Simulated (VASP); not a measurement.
# TaAs (I4_1md) in VASP: further runs, part 3 of 3

VASP 6.6.1. The steps go on from the part before.

## 4. Single point, LDA

This run uses another cell than the first one, of 17.40 Å³/atom, 1.033 times its volume.

Contents of INCAR:

```
PREC = Accurate
ENCUT = 520
EDIFF = 1E-6
ISMEAR = -1
SIGMA = 0.05
LREAL = False
LASPH = True
NELM = 100
ALGO = Normal
ISIF = 2
LWAVE = False
LCHARG = False
NBANDS = 24
```

Contents of KPOINTS:

```
regular mesh
0
Gamma
  11 11 11
```

Contents of POSCAR:

```
TaAs
1.0
   -1.7218133622      1.7218133622      5.8679415361
    1.7218133622     -1.7218133622      5.8679415361
    1.7218133622      1.7218133622     -5.8679415361
Ta As
2 2
Direct
    0.4999673000      0.4999673000      0.0000000000
    0.2499673000      0.7499673000      0.5000000000
    0.0826321200      0.0826321200      0.0000000000
    0.8326321200      0.3326321200      0.5000000000
```

Potentials or basis: VASP PAW LDA potentials, release 64 (Ta_pv, As).

Started as:

```bash
> cat potpaw_LDA.64/Ta_pv/POTCAR potpaw_LDA.64/As/POTCAR > POTCAR
> mpirun -np 1 vasp_std > vasp.out
```

OUTCAR:

```text
PREC = Accurate
   ENCUT = 520
   EDIFF = 1E-6
   ISMEAR = -1
   LREAL = False
   LASPH = True
   NELM = 100
   ISIF = 2

 ion  position               nearest neighbor table
   1  0.500  0.500  0.000-   4 2.61   4 2.61   3 2.62   3 2.62   3 2.62   3 2.62   2 3.40   2 3.40
                             2 3.40   2 3.40
   2  0.250  0.750  0.500-   3 2.61   3 2.61   4 2.62   4 2.62   4 2.62   4 2.62   1 3.40   1 3.40
                             1 3.40   1 3.40
   3  0.083  0.083  0.000-   2 2.61   2 2.61   1 2.62   1 2.62   1 2.62   1 2.62
   4  0.833  0.333  0.500-   1 2.61   1 2.61   2 2.62   2 2.62   2 2.62   2 2.62

  LATTYP: Found a body centered tetragonal cell.
 ALAT       =     3.4436267244
 C/A-ratio  =     3.4080009279

  Lattice vectors:

 A1 = (  -1.7218133622,   1.7218133622,   5.8679415361)
 A2 = (   1.7218133622,  -1.7218133622,   5.8679415361)
 A3 = (   1.7218133622,   1.7218133622,  -5.8679415361)

Analysis of symmetry for initial positions (statically):
=====================================================================
 Subroutine PRICEL returns:
 Original cell was already a primitive cell.

 Routine SETGRP: Setting up the symmetry group for a
 body centered tetragonal supercell.

 Subroutine GETGRP returns: Found  8 space group operations
 (whereof  4 operations were pure point group operations)
 out of a pool of 16 trial point group operations.

The static configuration has the point symmetry C_2v.
 The point group associated with its full space group is C_4v.

Analysis of symmetry for dynamics (positions and initial velocities):
=====================================================================
 Subroutine PRICEL returns:
 Original cell was already a primitive cell.

 Routine SETGRP: Setting up the symmetry group for a
 body centered tetragonal supercell.

 Subroutine GETGRP returns: Found  8 space group operations
 (whereof  4 operations were pure point group operations)
 out of a pool of 16 trial point group operations.

The dynamic configuration has the point symmetry C_2v.
 The point group associated with its full space group is C_4v.

 Subroutine INISYM returns: Found  8 space group operations
 (whereof  4 operations are pure point group operations),
 and found     1 'primitive' translations

----------------------------------------------------------------------------------------

                                     Primitive cell

  volume of cell :      69.5854

  direct lattice vectors                    reciprocal lattice vectors
    -1.721813362  1.721813362  5.867941536     0.000000000  0.290391520  0.085208756
     1.721813362 -1.721813362  5.867941536     0.290391520  0.000000000  0.085208756
     1.721813362  1.721813362 -5.867941536     0.290391520  0.290391520  0.000000000

  length of vectors
     6.353111079  6.353111079  6.353111079     0.302634709  0.302634709  0.410675626

  position of ions in fractional coordinates (direct lattice)
     0.499967300  0.499967300  0.000000000
     0.249967300  0.749967300  0.500000000
     0.082632120  0.082632120  0.000000000
     0.832632120  0.332632120  0.500000000

  ion indices of the primitive-cell ions
   primitive index   ion index
                 1           1
                 2           2
                 3           3
                 4           4

[... 26 lines left out ...]
 Following reciprocal coordinates:
            Coordinates               Weight
  0.000000  0.000000  0.000000      1.000000
  0.090909  0.000000 -0.000000      8.000000
  0.181818  0.000000  0.000000      8.000000
  0.272727  0.000000  0.000000      8.000000
  0.363636  0.000000  0.000000      8.000000
  0.454545  0.000000  0.000000      8.000000
[... 16 lines left out ...]
 -0.272727  0.181818 -0.000000     16.000000
 -0.181818  0.181818  0.000000      4.000000
 [... further k-points ...]
   k-points           NKPTS =    126   k-points in BZ     NKDIM =    126   number of bands    NBANDS=     24
   number of dos      NEDOS =    301   number of ions     NIONS =      4
   total plane-waves  NPLWV = 110592
   dimension x,y,z NGX =    48 NGY =   48 NGZ =   48
   dimension x,y,z NGXF=    96 NGYF=   96 NGZF=   96
   ions per type =               2   2
   NGX,Y,Z   is equivalent  to a cutoff of  12.56, 12.56, 12.56 a.u.
   NGXF,Y,Z  is equivalent  to a cutoff of  25.12, 25.12, 25.12 a.u.
 SYSTEM =  unknown system
   PREC   = accura    normal or accurate (medium, high low for compatibility)
   ISTART =      0    job   : 0-new  1-cont  2-samecut
   ICHARG =      2    charge: 1-file 2-atom 10-const
   ISPIN  =      1    spin polarized calculation?
   LNONCOLLINEAR =      F non collinear calculations
   LSORBIT =      F    spin-orbit coupling
   LASPH  =      T    aspherical Exc in radial PAW
   ENCUT  =  520.0 eV  38.22 Ry    6.18 a.u.  11.81 11.81 11.81*2*pi/ulx,y,z
   NELM   =    100;   NELMIN=  2; NELMDL= -5     # of ELM steps
   EDIFF  = 0.1E-05   stopping-criterion for ELM
   LREAL  =      F    real-space projection
   EDIFFG = 0.1E-04   stopping-criterion for IOM
   NSW    =      0    number of steps for IOM
   IBRION =     -1    ionic relax: 0-MD 1-quasi-New 2-CG
   NFREE  =      0    steps in history (QN), initial steepest desc. (CG)
   ISIF   =      2    stress and relaxation
   ISYM   =      2    0-nonsym 1-usesym 2-fastsym
   POTIM  = 0.5000    time-step for ionic-motion
   TEBEG  =    0.0;   TEEND  =   0.0 temperature during run
   PSTRESS=    0.0 pullay stress
   NELECT =      32.0000    total number of electrons
   NUPDOWN=      -1.0000    fix difference up-down
   EMIN   =  10.00;   EMAX   =-10.00  energy-range for DOS
   EFERMI =   0.00;   METHOD = LEGACY
   ISMEAR =    -1;   SIGMA  =   0.05  broadening in eV -4-tet -1-fermi 0-gaus
   EFERMI_NEDOS =   21; number of points for ismear=-14 and -15
   IALGO  =     38    algorithm
   IMIX   =      4    mixing-type and parameters
     AMIX     =   0.40;   BMIX     =  1.00
     AMIX_MAG =   1.60;   BMIX_MAG =  1.00
  volume/ion in A,a.u.               =      17.40       117.40
  Fermi-wavevector in a.u.,A,eV,Ry     =   1.263627  2.387909 21.725142  1.596753
  Thomas-Fermi vector in A             =   2.396974
   LORBIT       =      0    0 simple, 1 ext, 2 COOP (PROOUT), +10 PAW based schemes
   GGA     = CA    functional components
   LHFCALC =     F    Hartree Fock is set to
   AEXX    =    0.0000 exact exchange contribution
   IVDW    =     0    specifies the selected vdW correction
   LEPSILON=     F    determine dielectric tensor
   LRPA    =     F    only Hartree local field effects (RPA)
 non-spin polarized calculation
  energy-cutoff  :      520.00
  volume of cell :       69.59
 maximum number of plane-waves:      1897
   NGX = 23   NGY = 23   NGZ = 23

 number of electron      32.0000002 magnetization

 Free energy of the ion-electron system (eV)
  ---------------------------------------------------
  ext. energy  EPLUGINS =         0.00000000
  ---------------------------------------------------
  free energy    TOTEN  =       -38.90128353 eV

  energy without entropy =      -38.89647394  energy(sigma->0) =      -38.89887874

 E-fermi :   6.9158     XC(G=0): -12.0572

 val. band max:        6.8718037594   @ k =  -0.2727   0.4545   0.2727
 cond. band min:       6.9345396673   @ k =  -0.1818  -0.4545   0.1818
 fundamental gap:      0.0627359079
 Fermi energy:         6.9157625107

 k-point     1 :       0.0000    0.0000    0.0000
  band No.  band energies     occupation
      1     -27.8608      2.00000
      2     -27.8174      2.00000
      3     -27.8174      2.00000
      4     -27.6637      2.00000
      5     -27.6637      2.00000
      6     -27.6190      2.00000
[... 637 lines left out ...]
     23      10.9255      0.00000
     24      12.3153      0.00000

 [... further k-points ...]

------------------------ aborting loop because EDIFF is reached ----------------------------------------

  FORCE on cell =-STRESS in cart. coord.  units (eV):
  Direction    XX          YY          ZZ          XY          YZ          ZX
  --------------------------------------------------------------------------------------
  -------------------------------------------------------------------------------------
  Total       -2.8284808     -2.8284808     -2.8978418      0.0000000      0.0000000      0.0000000
  in kB      -65.1247236    -65.1247236    -66.7217361      0.0000000      0.0000000      0.0000000
  external PRESSURE =     -65.6570611 kB  Pullay stress =       0.0000000 kB

 VOLUME and BASIS-vectors are now :
 -----------------------------------------------------------------------------
  energy-cutoff  :      520.00
  volume of cell :       69.59
      direct lattice vectors                 reciprocal lattice vectors
    -1.721813362  1.721813362  5.867941536     0.000000000  0.290391520  0.085208756
     1.721813362 -1.721813362  5.867941536     0.290391520  0.000000000  0.085208756
     1.721813362  1.721813362 -5.867941536     0.290391520  0.290391520  0.000000000

 POSITION                                       TOTAL-FORCE (eV/Angst)
 -----------------------------------------------------------------------------------
      0.00000      0.00000      5.86756        -0.000000     -0.000000      0.021954
      1.72181      0.00000      2.93359         0.000000      0.000000      0.021954
      0.00000      0.00000      0.96976        -0.000000      0.000000     -0.021954
      0.00000      1.72181      3.90373         0.000000     -0.000000     -0.021954
 -----------------------------------------------------------------------------------
    total drift:                                0.000000      0.000000      0.000201

  FREE ENERGIE OF THE ION-ELECTRON SYSTEM (eV)
  ---------------------------------------------------
  free  energy   TOTEN  =       -38.9012835349 eV

  energy  without entropy=      -38.8964739411  energy(sigma->0) =      -38.89887874
```

OSZICAR:

```text
N       E                     dE             d eps       ncg     rms          rms(c)
DAV:   1     0.232212347411E+03    0.23221E+03   -0.16422E+04  6048   0.128E+03
DAV:   2    -0.310262831449E+02   -0.26324E+03   -0.25195E+03  7056   0.346E+02
DAV:   3    -0.406589393289E+02   -0.96327E+01   -0.93744E+01  7928   0.599E+01
DAV:   4    -0.407908653330E+02   -0.13193E+00   -0.13176E+00  6888   0.710E+00
DAV:   5    -0.407925150030E+02   -0.16497E-02   -0.16491E-02  7920   0.703E-01    0.209E+01
DAV:   6    -0.390324820824E+02    0.17600E+01   -0.42451E+00  7232   0.127E+01    0.870E+00
DAV:   7    -0.389224139016E+02    0.11007E+00   -0.36762E-01  7936   0.373E+00    0.258E+00
DAV:   8    -0.389016853530E+02    0.20729E-01   -0.28308E-02  6976   0.777E-01    0.252E-01
DAV:   9    -0.389013359191E+02    0.34943E-03   -0.20843E-03  7680   0.232E-01    0.127E-01
DAV:  10    -0.389012908408E+02    0.45078E-04   -0.29280E-04  7192   0.133E-01    0.195E-02
DAV:  11    -0.389012842345E+02    0.66062E-05   -0.16040E-05  7552   0.299E-02    0.123E-02
DAV:  12    -0.389012835349E+02    0.69961E-06   -0.39025E-06  6816   0.138E-02
   1 F= -.38901284E+02 E0= -.38898879E+02  d E =-.480959E-02
```

stdout:

```text
POSCAR found type information on POSCAR TaAs
 POSCAR found :  2 types and       4 ions
 scaLAPACK will be used
 LDA part: xc-table for (Slater(with rela. corr.)+CA(PZ))
 , standard interpolation
 POSCAR, INCAR and KPOINTS ok, starting setup
 FFT: planning ... GRIDC
 FFT: planning ... GRID_SOFT
 FFT: planning ... GRID
 WAVECAR not read
 entering main loop
```

Run time: 5 min. Hardware: 1 thread of Intel Xeon Platinum 8259CL at 2.50GHz (Skylake/Cascade Lake), shared host; peak memory 0.39 GiB.

Results:

```
Free energy   : -38.9013 eV
Pressure      : -6.6 GPa
Largest force : 0.022 eV/Å
```

Forces in eV/Å, atoms in the order of the input:
```
Ta   0.000  0.000  0.022
Ta   0.000  0.000  0.022
As   0.000  0.000 -0.022
As   0.000  0.000 -0.022
```

Caveat: spin-orbit coupling is left out, which moves the levels of the heavy elements.

## 5. Single point, PBEsol (volume scaled by 0.94)

Contents of INCAR:

```
SYSTEM = TaAs
ALGO     = Normal         ! electronic algorithm
EDIFF    = 1E-7           ! SCF threshold, eV
ENCUT    = 520            ! plane-wave cutoff, eV
GGA      = PS             ! functional
ISIF     = 2              ! what is computed and relaxed
ISMEAR   = -1             ! smearing method
LASPH    = .True.         ! aspherical terms in the spheres
LCHARG   = .False.        ! write CHGCAR
LREAL    = .False.        ! projectors in reciprocal space
LWAVE    = .False.        ! write WAVECAR
NBANDS   = 24             ! bands
NELM     = 60             ! most SCF steps
PREC     = Accurate       ! precision mode
SIGMA    = 0.05           ! smearing width, eV
```

Contents of KPOINTS:

```
k-points
0
Gamma
  11 11 11
  0 0 0
```

Contents of POSCAR:

```
TaAs
1.0
   -1.6866644514      1.6866644514      5.7481540155
    1.6866644514     -1.6866644514      5.7481540155
    1.6866644514      1.6866644514     -5.7481540155
Ta As
2 2
Direct
    0.4999673000      0.4999673000      0.0000000000
    0.2499673000      0.7499673000      0.5000000000
    0.0826321200      0.0826321200      0.0000000000
    0.8326321200      0.3326321200      0.5000000000
```

Potentials or basis: VASP PAW PBE potentials, release 64 (Ta_pv, As).

Started as:

```bash
> cat potpaw_PBE.64/Ta_pv/POTCAR potpaw_PBE.64/As/POTCAR > POTCAR
> mpirun -np 1 vasp_std > vasp.out
```

Run time: 14 min. Hardware: 1 thread of AMD EPYC 7R13 (Zen 3), shared host; peak memory 0.39 GiB.

It converged, with:

```
Free energy            : -37.6413 eV
Pressure               : 9.5 GPa
Largest force          : 0.059 eV/Å
Band gap on the k mesh : zero (filled and empty bands overlap)
```

Forces in eV/Å, atoms in the order of the input:
```
Ta   0.000  0.000  0.059
Ta   0.000  0.000  0.059
As   0.000  0.000 -0.059
As   0.000  0.000 -0.059
```

Stress tensor (GPa, compression positive):
```
10.37  0.00  0.00
 0.00 10.37  0.00
 0.00  0.00  7.72
```

Levels at points of the mesh, in eV from the Fermi level:
```
           k point  band 13  band 14  band 15  band 16  band 17  band 18  band 19  band 20
(0.00, 0.00, 0.00)    -2.55    -2.12    -1.66    -1.66     1.01     1.73     2.51     3.39
```

Caveat: the cell differs from its parent crystal (volume scaled by 0.94); the PAW data sets were made with another functional, which shifts forces and pressure a little; spin-orbit coupling is left out, which moves the levels of the heavy elements.

## 6. Summary

| level | potentials or basis | cell | gap on the mesh (eV) | pressure (GPa) | largest force (eV/Å) |
| --- | --- | --- | --- | --- | --- |
| PBEsol | VASP PAW PBE potentials, release 64 (Ta_pv, As) | a = 6.251 Å, angles 148.3, 148.3, 45.5°, 4 atoms | none | 2.7 | - |
| PBEsol | VASP PAW PBE potentials, release 64 (Ta_pv, As) | a = 6.279 Å, angles 148.3, 148.3, 45.4°, 4 atoms | none | 0.7 | - |
| LDA | VASP PAW LDA potentials, release 64 (Ta_pv, As) | a = 6.353 Å, angles 148.6, 148.6, 45.1°, 4 atoms | - | -6.6 | 0.02 |
| PBEsol | VASP PAW PBE potentials, release 64 (Ta_pv, As) | a = 6.223 Å, angles 148.6, 148.6, 45.1°, 4 atoms | none | 9.5 | 0.06 |

Alike in all rows: task single point; no spin polarisation; k mesh 11 × 11 × 11; cutoff (eV) 520; smearing fermi-dirac 0.05 eV.

Caveats: spin-orbit coupling is left out, which moves the levels of the heavy elements; the PAW data sets were made with another functional, which shifts forces and pressure a little (some runs).

Absolute energies hang on the potentials; compare differences alone.
